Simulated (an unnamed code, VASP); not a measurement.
Two plane-wave programs on Ta3N

INCAR

```
SYSTEM = Ta3N
PREC = Accurate
ENCUT = 520
EDIFF = 1E-6
ISMEAR = 0
SIGMA = 0.15
LREAL = .False.
LASPH = .True.
NELM = 100
ALGO = Normal
ISIF = 2
LWAVE = .False.
LCHARG = .True.
GGA = PS
LELF = .True.
LVHAR = .True.
NBANDS = 27
```

File KPOINTS:

```
regular mesh
0
Gamma
  18 18 8
  0 0 0
```

Contents of POSCAR:

```
Ta3N
1.0
    2.7604642176      0.0000000000      0.0000000000
   -1.3802321088      2.3906321387      0.0000000000
    0.0000000000      0.0000000000      6.8539311078
Ta N
3 1
Direct
    0.0000000000      0.0000000000      0.5000000000
    0.3333333333      0.6666666667      0.1725859884
    0.6666666667      0.3333333333      0.8274140116
    0.0000000000      0.0000000000      0.0000000000
```

Input for the unnamed code:

```yaml
crystal:
  lattice:
    - [2.7604642176, 0.0, 0.0]
    - [-1.3802321088, 2.3906321387, 0.0]
    - [0.0, 0.0, 6.8539311078]
  atoms:
    - { symbol: Ta, position: [0.0, 0.0, 0.5] }
    - { symbol: Ta, position: [0.3333333333, 0.6666666667, 0.1725859884] }
    - { symbol: Ta, position: [0.6666666667, 0.3333333333, 0.8274140116] }
    - { symbol: "N", position: [0.0, 0.0, 0.0] }
basis:
  ecutwfc: 420
kpoints:
  mp_grid: { grid: [18, 18, 8] }
hamiltonian:
  xc: pbesol
scf:
  occupations: { method: gaussian, width: 0.15 }
output:
  forces: true
  stress: true
  eigenvalues: true
```

Change from the starting cell: strain -0.080 along x and y, -0.080 along z, atoms carried along.

Alike in both runs: task single point; functional PBEsol; k mesh 18 × 18 × 8; occupations gaussian, width 0.15 eV; no spin polarisation.

|  | VASP | unnamed code |
| --- | --- | --- |
| version | VASP 6.6.1 | unnamed code |
| potentials or method | VASP PAW PBE potentials, release 64 (Ta_pv, N) | scalar-relativistic, plane waves, PAW |
| plane-wave cutoff (eV) | 520 | 420 |
| valence electrons in the cell | 38 | 44 |

```csv
,VASP,unnamed code,unnamed code less VASP
gap on the k mesh at the Fermi level (eV),none,none,-
pressure (GPa),112.2,110.0,-2.16
"traceless stress, the component that is largest in VASP (GPa)",2.32,2.26,-0.058
rms of the force components (eV/Å),1.300,1.234,-0.0662
```

VASP's potentials were made for PBE, not for PBEsol. Atom by atom the forces differ by 0.066 eV/Å (rms over components). A gap of «none» marks a metal or a gap that the smearing closes. Both programs put the cell under a high pressure, so it lies far from rest at this level. VASP's potentials hold 38 valence electrons a cell and the unnamed code's 44, so a difference there can come from the potentials and not from the codes.

Neither program's run includes spin-orbit coupling. Noted on VASP's run: the cell as given lies far from equilibrium.

Cost of the runs:

- unnamed code: 8.8 s of wall time on 2 threads of an Intel Xeon at 2.7 GHz, started by `dft run input.yaml --threads 2 --pin off --max-ram 5120MiB --backend cpu --events-out ev --progress --plain --runs-dir out`.

Each time is that of a single run on a shared host, so it is rough. A run may also have computed things that aren't shown. The unnamed code was a development build. These times show the scale of the cost.
